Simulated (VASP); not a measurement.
# Te2Mo (P2_1/m) in VASP: a series of runs, part 2 of 2

VASP 6.6.1. The steps go on from the part before.

**3. Single point, PBE+D3(BJ) (atoms displaced along a vibrational mode, the cell strained)**

INCAR

```
SYSTEM = Te2Mo
PREC = Accurate
ENCUT = 500
EDIFF = 1E-6
ISMEAR = 0
SIGMA = 0.05
LREAL = .False.
LASPH = .True.
NELM = 120
ALGO = Normal
ISIF = 2
LWAVE = .False.
LCHARG = .False.
GGA = PE
IVDW = 12
NBANDS = 35
GGA_COMPAT = .False.
```

KPOINTS

```
regular mesh
0
Gamma
  9 9 2
  0 0 0
```

POSCAR

```
Te2Mo
1.0
    3.5429890043      0.0000000000      0.0000000000
   -1.7714945021      3.0683184831      0.0000000000
    0.0000000000      0.0000000000     13.7031983276
Te Mo
4 2
Direct
    0.1608744577      0.6666666667      0.6173688251
    0.8391255423      0.3333333333      0.1173688251
    0.1608744577      0.6666666667      0.8826311749
    0.8391255423      0.3333333333      0.3826311749
    0.5038839651      0.6666666667      0.2500000000
    0.4961160349      0.3333333333      0.7500000000
```

Potentials or basis: VASP PAW PBE potentials, release 64 (Te, Mo_sv).

Command:

```sh
> cat potpaw_PBE.64/Te/POTCAR potpaw_PBE.64/Mo_sv/POTCAR > POTCAR
> mpirun -np 1 vasp_std > vasp.out
```

OUTCAR:

```text
SYSTEM = Te2Mo
   PREC = Accurate
   ENCUT = 500
   EDIFF = 1E-6
   ISMEAR = 0
   LREAL = .False.
   LASPH = .True.
   NELM = 120
   ISIF = 2
   GGA = PE
   IVDW = 12
 IVDW          = 12

 ion  position               nearest neighbor table
   1  0.161  0.667  0.617-   6 2.73   6 2.74   6 2.74   4 3.42   3 3.63
   2  0.839  0.333  0.117-   5 2.73   5 2.74   5 2.74   3 3.42   4 3.63
   3  0.161  0.667  0.883-   6 2.73   6 2.74   6 2.74   2 3.42   1 3.63
   4  0.839  0.333  0.383-   5 2.73   5 2.74   5 2.74   1 3.42   2 3.63
   5  0.504  0.667  0.250-   2 2.73   4 2.73   2 2.74   4 2.74   2 2.74   4 2.74
   6  0.496  0.333  0.750-   1 2.73   3 2.73   1 2.74   3 2.74   1 2.74   3 2.74

  LATTYP: Found a hexagonal cell.
 ALAT       =     3.5429890043
 C/A-ratio  =     3.8676942861

  Lattice vectors:

 A1 = (   3.5429890043,   0.0000000000,   0.0000000000)
 A2 = (  -1.7714945021,   3.0683184831,   0.0000000000)
 A3 = (   0.0000000000,   0.0000000000,  13.7031983276)

Analysis of symmetry for initial positions (statically):
=====================================================================
 Subroutine PRICEL returns:
 Original cell was already a primitive cell.

 Routine SETGRP: Setting up the symmetry group for a
 hexagonal supercell.

 Subroutine GETGRP returns: Found  4 space group operations
 (whereof  2 operations were pure point group operations)
 out of a pool of 24 trial point group operations.

The static configuration has the point symmetry S_2 .
 The point group associated with its full space group is C_2h.

Analysis of symmetry for dynamics (positions and initial velocities):
=====================================================================
 Subroutine PRICEL returns:
 Original cell was already a primitive cell.

 Routine SETGRP: Setting up the symmetry group for a
 hexagonal supercell.

 Subroutine GETGRP returns: Found  4 space group operations
 (whereof  2 operations were pure point group operations)
 out of a pool of 24 trial point group operations.

The dynamic configuration has the point symmetry S_2 .
 The point group associated with its full space group is C_2h.

 Subroutine INISYM returns: Found  4 space group operations
 (whereof  2 operations are pure point group operations),
 and found     1 'primitive' translations

----------------------------------------------------------------------------------------

                                     Primitive cell

  volume of cell :     148.9677

  direct lattice vectors                    reciprocal lattice vectors
     3.542989004  0.000000000  0.000000000     0.282247560  0.162955704  0.000000000
    -1.771494502  3.068318483  0.000000000     0.000000000  0.325911409  0.000000000
     0.000000000  0.000000000 13.703198328     0.000000000  0.000000000  0.072975664

  length of vectors
     3.542989004  3.542989004 13.703198328     0.325911409  0.325911409  0.072975664

  position of ions in fractional coordinates (direct lattice)
     0.160874458  0.666666667  0.617368825
     0.839125542  0.333333333  0.117368825
     0.160874458  0.666666667  0.882631175
     0.839125542  0.333333333  0.382631175
     0.503883965  0.666666667  0.250000000
     0.496116035  0.333333333  0.750000000

  ion indices of the primitive-cell ions
   primitive index   ion index
                 1           1
                 2           2
[... 36 lines left out ...]
 -0.111111  0.111111  0.000000      2.000000
  0.222222  0.000000  0.000000      2.000000
  0.000000  0.222222  0.000000      2.000000
[... 16 lines left out ...]
  0.333333  0.111111  0.000000      2.000000
 -0.111111  0.444444  0.000000      2.000000
 [... further k-points ...]
   k-points           NKPTS =     82   k-points in BZ     NKDIM =     82   number of bands    NBANDS=     35
   number of dos      NEDOS =    301   number of ions     NIONS =      6
   total plane-waves  NPLWV =  78400
   dimension x,y,z NGX =    28 NGY =   28 NGZ =  100
   dimension x,y,z NGXF=    56 NGYF=   56 NGZF=  200
   ions per type =               4   2
   NGX,Y,Z   is equivalent  to a cutoff of  13.14, 13.14, 12.13 a.u.
   NGXF,Y,Z  is equivalent  to a cutoff of  26.28, 26.28, 24.26 a.u.
 SYSTEM =  Te2Mo
   PREC   = accura    normal or accurate (medium, high low for compatibility)
   ISTART =      0    job   : 0-new  1-cont  2-samecut
   ICHARG =      2    charge: 1-file 2-atom 10-const
   ISPIN  =      1    spin polarized calculation?
   LNONCOLLINEAR =      F non collinear calculations
   LSORBIT =      F    spin-orbit coupling
   LASPH  =      T    aspherical Exc in radial PAW
   ENCUT  =  500.0 eV  36.75 Ry    6.06 a.u.   6.46  6.46 24.98*2*pi/ulx,y,z
   NELM   =    120;   NELMIN=  2; NELMDL= -5     # of ELM steps
   EDIFF  = 0.1E-05   stopping-criterion for ELM
   LREAL  =      F    real-space projection
   EDIFFG = 0.1E-04   stopping-criterion for IOM
   NSW    =      0    number of steps for IOM
   IBRION =     -1    ionic relax: 0-MD 1-quasi-New 2-CG
   NFREE  =      0    steps in history (QN), initial steepest desc. (CG)
   ISIF   =      2    stress and relaxation
   ISYM   =      2    0-nonsym 1-usesym 2-fastsym
   POTIM  = 0.5000    time-step for ionic-motion
   TEBEG  =    0.0;   TEEND  =   0.0 temperature during run
   PSTRESS=    0.0 pullay stress
   NELECT =      52.0000    total number of electrons
   NUPDOWN=      -1.0000    fix difference up-down
   EMIN   =  10.00;   EMAX   =-10.00  energy-range for DOS
   EFERMI =   0.00;   METHOD = LEGACY
   ISMEAR =     0;   SIGMA  =   0.05  broadening in eV -4-tet -1-fermi 0-gaus
   EFERMI_NEDOS =   21; number of points for ismear=-14 and -15
   IALGO  =     38    algorithm
   IMIX   =      4    mixing-type and parameters
     AMIX     =   0.40;   BMIX     =  1.00
     AMIX_MAG =   1.60;   BMIX_MAG =  1.00
  volume/ion in A,a.u.               =      24.83       167.55
  Fermi-wavevector in a.u.,A,eV,Ry     =   1.152688  2.178265 18.077929  1.328690
  Thomas-Fermi vector in A             =   2.289338
   LORBIT       =      0    0 simple, 1 ext, 2 COOP (PROOUT), +10 PAW based schemes
   GGA     = PE    functional components
   LHFCALC =     F    Hartree Fock is set to
   AEXX    =    0.0000 exact exchange contribution
   IVDW    =    12    specifies the selected vdW correction
   LEPSILON=     F    determine dielectric tensor
   LRPA    =     F    only Hartree local field effects (RPA)
 non-spin polarized calculation
 Gauss-broadening in eV      SIGMA  =   0.05
  energy-cutoff  :      500.00
  volume of cell :      148.97
 maximum number of plane-waves:      3853
 NGX is ok and might be reduce to    28

 number of electron      51.9999998 magnetization

 Free energy of the ion-electron system (eV)
  ---------------------------------------------------
  ext. energy  EPLUGINS =         0.00000000
  ---------------------------------------------------
  free energy    TOTEN  =       -35.64689300 eV

  energy without entropy =      -35.64689300  energy(sigma->0) =      -35.64689300

 E-fermi :   8.7673     XC(G=0): -10.4938

 val. band max:        8.5587889119   @ k =  -0.1111   0.1111   0.0000
 cond. band min:       8.9791245185   @ k =  -0.2222   0.4444   0.0000
 fundamental gap:      0.4203356066
 Fermi energy:         8.7672987812

 k-point     1 :       0.0000    0.0000    0.0000
  band No.  band energies     occupation
      1     -52.5690      2.00000
      2     -52.5690      2.00000
      3     -26.7275      2.00000
      4     -26.7275      2.00000
      5     -26.6090      2.00000
      6     -26.6090      2.00000
[... 901 lines left out ...]
     34      12.4832      0.00000
     35      12.5477      0.00000

 [... further k-points ...]

------------------------ aborting loop because EDIFF is reached ----------------------------------------

 Edisp (eV)   -3.23690

 E8    (eV) :    -1.4924

  FORCE on cell =-STRESS in cart. coord.  units (eV):
  Direction    XX          YY          ZZ          XY          YZ          ZX
  --------------------------------------------------------------------------------------
  -------------------------------------------------------------------------------------
  Total      -2.39796    -1.48815     0.75287     0.30067     0.00000     0.00000
  in kB     -25.79056   -16.00537     8.09726     3.23375     0.00000     0.00000
  external pressure =      -11.23 kB  Pullay stress =        0.00 kB

 VOLUME and BASIS-vectors are now :
 -----------------------------------------------------------------------------
  energy-cutoff  :      500.00
  volume of cell :      148.97
      direct lattice vectors                 reciprocal lattice vectors
     3.542989004  0.000000000  0.000000000     0.282247560  0.162955704  0.000000000
    -1.771494502  3.068318483  0.000000000     0.000000000  0.325911409  0.000000000
     0.000000000  0.000000000 13.703198328     0.000000000  0.000000000  0.072975664

 POSITION                                       TOTAL-FORCE (eV/Angst)
 -----------------------------------------------------------------------------------
     -0.61102      2.04555      8.45993         0.145709      0.171899      0.536113
      2.38251      1.02277      1.60833        -0.145709     -0.171899      0.536113
     -0.61102      2.04555     12.09487         0.145709      0.171899     -0.536113
      2.38251      1.02277      5.24327        -0.145709     -0.171899     -0.536113
      0.60426      2.04555      3.42580        -0.032483     -0.088283      0.000000
      1.16724      1.02277     10.27740         0.032483      0.088283      0.000000
 -----------------------------------------------------------------------------------
    total drift:                               -0.000000     -0.000000     -0.000000

  FREE ENERGIE OF THE ION-ELECTRON SYSTEM (eV)
  ---------------------------------------------------
  free  energy   TOTEN  =       -38.8837928259 eV

  energy  without entropy=      -38.8837928259  energy(sigma->0) =      -38.88379283
```

Wall time 9.9 min (1 thread of Oxide Virtual Turin-like, shared host); peak memory 0.46 GiB.

Results:

```yaml
Free_energy: -38.8838 eV
Pressure: -1.1 GPa
Largest_force: 0.582 eV/Å
Band_gap_on_the_k_mesh: 0.42 eV (least direct gap 1.03 eV)
Dispersion_energy_per_atom: -0.539 eV
```

Forces in eV/Å, atoms in the order of the input:
```
Te   0.146  0.172  0.536
Te  -0.146 -0.172  0.536
Te   0.146  0.172 -0.536
Te  -0.146 -0.172 -0.536
Mo  -0.032 -0.088  0.000
Mo   0.032  0.088  0.000
```

Stress tensor (GPa, compression positive):
```
-2.58  0.32  0.00
 0.32 -1.60  0.00
 0.00  0.00  0.81
```

Caveat: the cell differs from its parent crystal (atoms displaced along a vibrational mode, the cell strained); spin-orbit coupling is left out, which moves the levels of the heavy elements.
